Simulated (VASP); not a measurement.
SrCl2:

```
Sr Cl
1.0
     4.53947    0.00000    0.00000
    -2.26973    3.93129    0.00000
     0.00000    0.00000    5.37185
Sr Cl
1 2
Direct
  0.00000 0.00000 0.00000
  0.33333 0.66667 0.24486
  0.66667 0.33333 0.75514
```

This cell differs from its parent crystal: epitaxial xy strain +3.0%.

Base run:

| Quantity | Value |
| --- | --- |
| Program | VASP 6.6.1 |
| Functional | r2SCAN |
| Potentials or basis | VASP PAW PBE potentials, release 64 (Sr_sv, Cl) |
| Cutoff | 520 eV |
| k mesh | 6 × 6 × 6 |
| Occupations | gaussian, width 0.01 eV |
| Spin | no spin polarisation |

Its results: band gap on the k mesh 5.48 eV; pressure -0.3 GPa; largest force 0.008 eV/Å.

Question: The run is repeated on the same cell with these changes: functional from r2SCAN to PBE; occupations from gaussian, width 0.01 eV to fermi-dirac, width 0.02 eV. What comes out?

Answer: Band gap on the k mesh 4.88 eV; pressure 0.3 GPa; largest force 0.018 eV/Å.

Caveats: the PAW data sets were made with another functional, which shifts forces and pressure a little (at least some runs).

A k mesh can miss the band edges.

Wall-clock times with 3 atoms in the input: PBE single point, 24 s; r2SCAN single point, 89 s. They ran on one MPI rank of Intel Xeon 6975P-C (Granite Rapids). Launch command: `mpirun -np 1 vasp_std > vasp.out`. Each time covers all that its run computed. The hosts were shared, so the times are rough.
